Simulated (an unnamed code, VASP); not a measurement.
## TlCl: VASP beside the unnamed code

Contents of INCAR:

```
SYSTEM = TlCl
ALGO = Normal ; EDIFF = 1E-6
ENCUT = 500 ; GGA = PE
GGA_COMPAT = .False. ; ISIF = 2
ISMEAR = -1 ; LASPH = .True.
LCHARG = .False. ; LREAL = .False.
LWAVE = .False. ; NBANDS = 17
NELM = 120 ; PREC = Accurate
SIGMA = 0.02
```

The input KPOINTS:

```
k-points
0
Gamma
  8 8 8
  0 0 0
```

Contents of POSCAR:

```
TlCl
1.0
    3.8082676810      0.0000000000      0.0000000000
    0.0000000000      3.8082676810      0.0000000000
    0.0000000000      0.0000000000      3.8082676810
Tl Cl
1 1
Direct
    0.0000000000      0.0000000000      0.0000000000
    0.5000000000      0.5000000000      0.5000000000
```

Input for the unnamed code:

```yaml
crystal:
  lattice:
    - [3.808267681, 0.0, 0.0]
    - [0.0, 3.808267681, 0.0]
    - [0.0, 0.0, 3.808267681]
  atoms:
    - { symbol: Tl, position: [0.0, 0.0, 0.0] }
    - { symbol: Cl, position: [0.5, 0.5, 0.5] }
kpoints:
  mp_grid: { grid: [8, 8, 8] }
scf:
  occupations: { method: fermi_dirac, width: 0.02 }
hamiltonian:
  xc: pbe
  pseudopotentials: { kind: all_electron, lapw: { basis_error: 0.0005 } }
output:
  forces: true
  stress: true
  eigenvalues: true
```

Change from the starting cell: volume scaled by 0.98.

Alike in both runs: task single point; functional PBE; k mesh 8 × 8 × 8; occupations fermi-dirac, width 0.02 eV; no spin polarisation.

|  | VASP | unnamed code |
| --- | --- | --- |
| version | VASP 6.6.1 | unnamed code |
| potentials or method | VASP PAW PBE potentials, release 64 (Tl_d, Cl), cutoff 500 eV | all-electron LAPW, scalar-relativistic |

|  | VASP | unnamed code | unnamed code less VASP |
| --- | --- | --- | --- |
| gap on the k mesh at the Fermi level (eV) | 2.03 | 2.02 | -0.007 |
| pressure (GPa) | 1.8 | 1.9 | +0.08 |

The unnamed code ran all-electron here, and VASP with PAW potentials.

Neither program's run includes spin-orbit coupling.

How long it took:

|  | VASP | unnamed code |
| --- | --- | --- |
| wall time | not given | 5.2 s |
| run on | 1 core | 1 thread |
| processor | AMD EPYC 7R13 (Zen 3) | not recorded |
| launch command | `mpirun -np 1 vasp_std > vasp.out` | `dft run input.yaml --threads 1 --pin off --max-ram 2048MiB --backend cpu --events-out ev --progress --plain --runs-dir out` |

Each run was timed once on a host shared with other jobs, which can slow it. A run may also have computed things that aren't shown. The unnamed code was a development build. These times show the scale of the cost.
